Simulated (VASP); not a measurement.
# W3N4 (Pm-3m) in VASP: single point with LDA

Aim: the single point of W3N4 with LDA.

All numbers are computed with VASP 6.6.1; they aren't measurements. Logs are shortened: lines on timing, memory, paths and dates and some standing lists are left out, and cuts for length are marked.

### 1 The cell of the first run

The structure is cubic, space group Pm-3m (No. 221). Conventional cell: a = 4.171 Å, b = 4.171 Å, c = 4.171 Å, α = 90.00°, β = 90.00°, γ = 90.00°. N (site symmetry m-3m) has 6 W at 2.09 Å within 2.8 Å. N (site symmetry 4/mmm) has 4 W at 2.09 Å within 2.8 Å. W (site symmetry 4/mmm) has 6 N at 2.09 Å within 2.8 Å.

### 2 Single point, LDA

Input file POSCAR:

```
W3N4
1.0
    4.1711986900      0.0000000000      0.0000000000
    0.0000000000      4.1711986900      0.0000000000
    0.0000000000      0.0000000000      4.1711986900
N W
4 3
Direct
    0.5000000000      0.5000000000      0.5000000000
    0.5000000000      0.0000000000      0.0000000000
    0.0000000000      0.5000000000      0.0000000000
    0.0000000000      0.0000000000      0.5000000000
    0.5000000000      0.5000000000      0.0000000000
    0.0000000000      0.5000000000      0.5000000000
    0.5000000000      0.0000000000      0.5000000000
```

Input file INCAR.step1:

```
ALGO = Normal
EDIFF = 1E-7
ENCUT = 520
GGA = CA
ISIF = 2
ISMEAR = -1
LASPH = T
LCHARG = T
LMAXMIX = 4
LREAL = F
LWAVE = F
NBANDS = 40
NELM = 80
PREC = Accurate
SIGMA = 0.1
```

Input file KPOINTS.step1:

```
k-points
0
Gamma
  8 8 8
```

Input file INCAR.step2:

```
ALGO = Normal
EDIFF = 1E-7
ENCUT = 520
GGA = CA
ICHARG = 11
ISIF = 2
ISMEAR = -5
LASPH = T
LCHARG = F
LMAXMIX = 4
LORBIT = 10
LREAL = F
LWAVE = F
NEDOS = 2001
NELM = 80
PREC = Accurate
SIGMA = 0.1
```

Input file KPOINTS.step2:

```
k-points
0
Gamma
  12 12 12
```

Potentials or basis: VASP PAW LDA potentials, release 64 (N, W_sv).

Command:

```sh
$ cat potpaw_LDA.64/N/POTCAR potpaw_LDA.64/W_sv/POTCAR > POTCAR
$ cp INCAR.step1 INCAR
$ cp KPOINTS.step1 KPOINTS
$ mpirun -np 1 vasp_std > vasp.out
$ cp INCAR.step2 INCAR
$ cp KPOINTS.step2 KPOINTS
$ mpirun -np 1 vasp_std > vasp.out
```

OUTCAR:

```text
EDIFF = 1E-7
   ENCUT = 520
   GGA = CA
   ICHARG = 11
   ISIF = 2
   ISMEAR = -5
   LASPH = T
   LORBIT = 10
   LREAL = F
   NELM = 80
   PREC = Accurate

 ion  position               nearest neighbor table
   1  0.500  0.500  0.500-   5 2.09   6 2.09   7 2.09   5 2.09   7 2.09   6 2.09
   2  0.500  0.000  0.000-   5 2.09   7 2.09   7 2.09   5 2.09
   3  0.000  0.500  0.000-   5 2.09   6 2.09   6 2.09   5 2.09
   4  0.000  0.000  0.500-   6 2.09   7 2.09   6 2.09   7 2.09
   5  0.500  0.500  0.000-   1 2.09   2 2.09   3 2.09   1 2.09   2 2.09   3 2.09   6 2.95   7 2.95
                             7 2.95   7 2.95   7 2.95   6 2.95   6 2.95   6 2.95
   6  0.000  0.500  0.500-   1 2.09   3 2.09   4 2.09   3 2.09   4 2.09   1 2.09   5 2.95   7 2.95
                             7 2.95   5 2.95   5 2.95   7 2.95   5 2.95   7 2.95
   7  0.500  0.000  0.500-   1 2.09   2 2.09   4 2.09   2 2.09   1 2.09   4 2.09   5 2.95   6 2.95
                             5 2.95   6 2.95   5 2.95   5 2.95   6 2.95   6 2.95

  LATTYP: Found a simple cubic cell.
 ALAT       =     4.1711986900

  Lattice vectors:

 A1 = (   4.1711986900,   0.0000000000,   0.0000000000)
 A2 = (   0.0000000000,   4.1711986900,   0.0000000000)
 A3 = (   0.0000000000,   0.0000000000,   4.1711986900)

Analysis of symmetry for initial positions (statically):
=====================================================================
 Subroutine PRICEL returns:
 Original cell was already a primitive cell.

 Routine SETGRP: Setting up the symmetry group for a
 simple cubic supercell.

 Subroutine GETGRP returns: Found 48 space group operations
 (whereof 48 operations were pure point group operations)
 out of a pool of 48 trial point group operations.

The static configuration has the point symmetry O_h .

Analysis of symmetry for dynamics (positions and initial velocities):
=====================================================================
 Subroutine PRICEL returns:
 Original cell was already a primitive cell.

 Routine SETGRP: Setting up the symmetry group for a
 simple cubic supercell.

 Subroutine GETGRP returns: Found 48 space group operations
 (whereof 48 operations were pure point group operations)
 out of a pool of 48 trial point group operations.

The dynamic configuration has the point symmetry O_h .

 Subroutine INISYM returns: Found 48 space group operations
 (whereof 48 operations are pure point group operations),
 and found     1 'primitive' translations

----------------------------------------------------------------------------------------

                                     Primitive cell

  volume of cell :      72.5743

  direct lattice vectors                    reciprocal lattice vectors
     4.171198690  0.000000000  0.000000000     0.239739239  0.000000000  0.000000000
     0.000000000  4.171198690  0.000000000     0.000000000  0.239739239  0.000000000
     0.000000000  0.000000000  4.171198690     0.000000000  0.000000000  0.239739239

  length of vectors
     4.171198690  4.171198690  4.171198690     0.239739239  0.239739239  0.239739239

  position of ions in fractional coordinates (direct lattice)
     0.500000000  0.500000000  0.500000000
     0.500000000  0.000000000  0.000000000
     0.000000000  0.500000000  0.000000000
     0.000000000  0.000000000  0.500000000
     0.500000000  0.500000000  0.000000000
     0.000000000  0.500000000  0.500000000
     0.500000000  0.000000000  0.500000000

  ion indices of the primitive-cell ions
   primitive index   ion index
                 1           1
                 2           2
                 3           3
                 4           4
                 5           5
                 6           6
                 7           7

----------------------------------------------------------------------------------------

 KPOINTS: k-points

Automatic generation of k-mesh.
 Grid dimensions read from file:
 generate k-points for:   12   12   12

 Generating k-lattice:

  Cartesian coordinates                     Fractional coordinates (reciprocal lattice)
     0.019978270  0.000000000  0.000000000     0.083333333  0.000000000  0.000000000
     0.000000000  0.019978270  0.000000000     0.000000000  0.083333333  0.000000000
     0.000000000  0.000000000  0.019978270     0.000000000  0.000000000  0.083333333

  Length of vectors
     0.019978270  0.019978270  0.019978270

  Shift w.r.t. Gamma in fractional coordinates (k-lattice)
     0.000000000  0.000000000  0.000000000

 TETIRR: Found    854 inequivalent tetrahedra from    10368

 Subroutine IBZKPT returns following result:
 ===========================================

 Found     84 irreducible k-points:

 Following reciprocal coordinates:
            Coordinates               Weight
  0.000000  0.000000  0.000000      1.000000
  0.083333  0.000000  0.000000      6.000000
  0.166667  0.000000  0.000000      6.000000
  0.250000  0.000000  0.000000      6.000000
  0.333333  0.000000  0.000000      6.000000
  0.416667  0.000000  0.000000      6.000000
[... 16 lines left out ...]
  0.333333  0.333333  0.000000     12.000000
  0.416667  0.333333  0.000000     24.000000
 [... further k-points ...]
   k-points           NKPTS =     84   k-points in BZ     NKDIM =     84   number of bands    NBANDS=     37
   number of dos      NEDOS =   2001   number of ions     NIONS =      7
   total plane-waves  NPLWV =  32768
   dimension x,y,z NGX =    32 NGY =   32 NGZ =   32
   dimension x,y,z NGXF=    64 NGYF=   64 NGZF=   64
   ions per type =               4   3
   NGX,Y,Z   is equivalent  to a cutoff of  12.75, 12.75, 12.75 a.u.
   NGXF,Y,Z  is equivalent  to a cutoff of  25.51, 25.51, 25.51 a.u.
 SYSTEM =  unknown system
   PREC   = accura    normal or accurate (medium, high low for compatibility)
   ISTART =      0    job   : 0-new  1-cont  2-samecut
   ICHARG =     11    charge: 1-file 2-atom 10-const
   ISPIN  =      1    spin polarized calculation?
   LNONCOLLINEAR =      F non collinear calculations
   LSORBIT =      F    spin-orbit coupling
   LASPH  =      T    aspherical Exc in radial PAW
   ENCUT  =  520.0 eV  38.22 Ry    6.18 a.u.   7.76  7.76  7.76*2*pi/ulx,y,z
   NELM   =     80;   NELMIN=  2; NELMDL=  0     # of ELM steps
   EDIFF  = 0.1E-06   stopping-criterion for ELM
   LREAL  =      F    real-space projection
   EDIFFG = 0.1E-05   stopping-criterion for IOM
   NSW    =      0    number of steps for IOM
   IBRION =     -1    ionic relax: 0-MD 1-quasi-New 2-CG
   NFREE  =      0    steps in history (QN), initial steepest desc. (CG)
   ISIF   =      2    stress and relaxation
   ISYM   =      2    0-nonsym 1-usesym 2-fastsym
   POTIM  = 0.5000    time-step for ionic-motion
   TEBEG  =    0.0;   TEEND  =   0.0 temperature during run
   PSTRESS=    0.0 pullay stress
   NELECT =      62.0000    total number of electrons
   NUPDOWN=      -1.0000    fix difference up-down
   EMIN   =  10.00;   EMAX   =-10.00  energy-range for DOS
   EFERMI =   0.00;   METHOD = LEGACY
   ISMEAR =    -5;   SIGMA  =   0.10  broadening in eV -4-tet -1-fermi 0-gaus
   EFERMI_NEDOS =   21; number of points for ismear=-14 and -15
   IALGO  =     38    algorithm
   IMIX   =      4    mixing-type and parameters
     AMIX     =   0.40;   BMIX     =  1.00
     AMIX_MAG =   1.60;   BMIX_MAG =  1.00
  volume/ion in A,a.u.               =      10.37        69.97
  Fermi-wavevector in a.u.,A,eV,Ry     =   1.553381  2.935464 32.830736  2.412991
  Thomas-Fermi vector in A             =   2.657620
   LORBIT       =     10    0 simple, 1 ext, 2 COOP (PROOUT), +10 PAW based schemes
   GGA     = CA    functional components
   LHFCALC =     F    Hartree Fock is set to
   AEXX    =    0.0000 exact exchange contribution
   IVDW    =     0    specifies the selected vdW correction
   LEPSILON=     F    determine dielectric tensor
   LRPA    =     F    only Hartree local field effects (RPA)
 non-spin polarized calculation
 Fermi weights with tetrahedron method with Bloechl corrections
  energy-cutoff  :      520.00
  volume of cell :       72.57
 maximum number of plane-waves:      1980
 NGX is ok and might be reduce to    32

 number of electron      62.0000007 magnetization

 Free energy of the ion-electron system (eV)
  ---------------------------------------------------
  ext. energy  EPLUGINS =         0.00000000
  ---------------------------------------------------
  free energy    TOTEN  =       -80.67665217 eV

  energy without entropy =      -80.67665217  energy(sigma->0) =      -80.67665217

 E-fermi :  10.8288     XC(G=0): -13.4757

 val. band max:       10.9196803074   @ k =   0.5000   0.2500   0.1667
 cond. band min:      10.5295400001   @ k =   0.0000   0.0000   0.0000
 fundamental gap:     -0.3901403073
 Fermi energy:        10.8288453599

 k-point     1 :       0.0000    0.0000    0.0000
  band No.  band energies     occupation
      1     -64.4316      2.00000
      2     -64.3540      2.00000
      3     -64.3540      2.00000
      4     -29.3643      2.00000
      5     -29.3643      2.00000
      6     -29.3643      2.00000
[... 29 lines left out ...]
     36      10.5295      0.81907
     37      12.2863      0.00000

 k-point     2 :       0.0833    0.0000    0.0000
  band No.  band energies     occupation
      1     -64.4304      2.00000
      2     -64.3552      2.00000
      3     -64.3540      2.00000
      4     -29.3590      2.00000
      5     -29.3590      2.00000
      6     -29.3564      2.00000
[... 29 lines left out ...]
     36      11.0778      0.01675
     37      12.5018      0.00000
[... 838 lines left out ...]
     36      12.5467      0.00000
     37      12.7400      0.00000

 k-point    24 :       0.4167    0.3333    0.0000
  band No.  band energies     occupation
      1     -64.3959      2.00000
      2     -64.3770      2.00000
      3     -64.3663      2.00000
      4     -29.4589      2.00000
      5     -29.2009      2.00000
      6     -29.1231      2.00000
[... 29 lines left out ...]
     36      12.7788      0.00000
     37      12.7889      0.00000

 [... further k-points ...]

------------------------ aborting loop because EDIFF is reached ----------------------------------------

  FORCE on cell =-STRESS in cart. coord.  units (eV):
  Direction    XX          YY          ZZ          XY          YZ          ZX
  --------------------------------------------------------------------------------------
  -------------------------------------------------------------------------------------
  Total       -0.8330256     -0.8330256     -0.8330256      0.0000000      0.0000000     -0.0000000
  in kB      -18.3901944    -18.3901944    -18.3901944      0.0000000      0.0000000     -0.0000000
  external PRESSURE =     -18.3901944 kB  Pullay stress =       0.0000000 kB

 VOLUME and BASIS-vectors are now :
 -----------------------------------------------------------------------------
  energy-cutoff  :      520.00
  volume of cell :       72.57
      direct lattice vectors                 reciprocal lattice vectors
     4.171198690  0.000000000  0.000000000     0.239739239  0.000000000  0.000000000
     0.000000000  4.171198690  0.000000000     0.000000000  0.239739239  0.000000000
     0.000000000  0.000000000  4.171198690     0.000000000  0.000000000  0.239739239

 POSITION                                       TOTAL-FORCE (eV/Angst)
 -----------------------------------------------------------------------------------
      2.08560      2.08560      2.08560         0.000000      0.000000      0.000000
      2.08560      0.00000      0.00000         0.000000      0.000000      0.000000
      0.00000      2.08560      0.00000         0.000000      0.000000      0.000000
      0.00000      0.00000      2.08560         0.000000      0.000000      0.000000
      2.08560      2.08560      0.00000         0.000000      0.000000      0.000000
      0.00000      2.08560      2.08560         0.000000      0.000000      0.000000
      2.08560      0.00000      2.08560         0.000000      0.000000      0.000000
 -----------------------------------------------------------------------------------
    total drift:                                0.000000     -0.000000     -0.000000

  FREE ENERGIE OF THE ION-ELECTRON SYSTEM (eV)
  ---------------------------------------------------
  free  energy   TOTEN  =       -80.6766521656 eV

  energy  without entropy=      -80.6766521656  energy(sigma->0) =      -80.67665217

 total charge

# of ion       s       p       d       tot
------------------------------------------
    1        1.221   2.630   0.000   3.851
    2        1.233   2.464   0.000   3.697
    3        1.233   2.464   0.000   3.697
    4        1.233   2.464   0.000   3.697
    5        2.321   6.397   3.418  12.136
    6        2.321   6.397   3.418  12.136
    7        2.321   6.397   3.418  12.136
--------------------------------------------------
tot         11.883  29.212  10.255  51.350
```

Run time: 80 s. Hardware: 1 thread of Intel Xeon 6975P-C (Granite Rapids), shared host; peak memory 0.27 GiB.

What came out:

| Item | Value |
| --- | --- |
| Valence electrons inside the program's atomic spheres | N 3.85, 3.70 (each value once); W 12.14 |

Levels at points of the mesh, in eV from the Fermi level:
| k point | band 28 | band 29 | band 30 | band 31 | band 32 | band 33 | band 34 | band 35 |
| --- | --- | --- | --- | --- | --- | --- | --- | --- |
| (0.00, 0.00, 0.00) | -3.35 | -2.04 | -2.04 | -2.04 | -0.81 | -0.81 | -0.81 | -0.30 |
| (0.50, 0.00, 0.00) | -3.54 | -3.32 | -1.66 | -0.01 | 0.02 | 0.02 | 0.27 | 0.27 |
| (0.50, 0.50, 0.00) | -1.40 | -0.51 | 0.37 | 0.40 | 0.58 | 0.58 | 1.33 | 1.33 |
| (0.50, 0.50, 0.50) | -2.77 | 1.18 | 1.18 | 1.18 | 1.74 | 1.74 | 1.74 | 2.72 |

Caveat: spin-orbit coupling is left out, which moves the levels of the heavy elements.
